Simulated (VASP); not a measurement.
## BaF2: single point with PBE

BaF2:

```
Ba F
1.0
     0.00000    2.94505    3.02255
     2.94505    0.00000    3.02255
     2.94505    2.94505    0.00000
Ba F
1 2
Direct
  0.00000 0.00000 0.00000
  0.25000 0.25000 0.25000
  0.75000 0.75000 0.75000
```

This cell differs from its parent crystal: strain -0.050 along x and y, -0.025 along z.

```
Program             : VASP 6.6.1
Task                : single point
Functional          : PBE
Potentials or basis : VASP PAW PBE potentials, release 64 (Ba_sv, F_h)
Cutoff              : 1350 eV
k mesh              : 6 × 6 × 6
Occupations         : gaussian, width 0.05 eV
Spin                : no spin polarisation
```

```json
{
 "Pressure": "13.4 GPa",
 "Band gap on the k mesh": "7.32 eV (least direct gap 7.45 eV)"
}
```

Stress tensor (GPa, compression positive):
```
13.71  0.00  0.00
 0.00 13.71  0.00
 0.00  0.00 12.63
```

Levels at points of the mesh, in eV from the valence-band top:
```tsv
k point	band 9	band 10	band 11	band 12	band 13	band 14	band 15	band 16
(0.00, 0.00, 0.00)	-1.92	-0.21	-0.14	-0.14	7.32	9.48	9.76	12.24
(0.50, 0.00, 0.00)	-0.84	-0.36	-0.18	-0.13	9.64	9.67	9.89	10.26
(0.50, 0.50, 0.00)	-0.53	-0.36	-0.26	-0.26	7.42	9.47	11.43	12.89
(0.50, 0.00, 0.50)	-0.50	-0.24	-0.24	-0.17	7.45	9.73	11.43	13.01
```

Run time: 6.9 min on 1 thread of AMD EPYC 7571, with other jobs on the host, peak memory 0.38 GiB.

Caveat: the cell differs from its parent crystal (strain -0.050 along x and y, -0.025 along z); the cell stands under pressure; spin-orbit coupling is left out, which moves the levels of the heavy elements. A k mesh can miss the band edges.
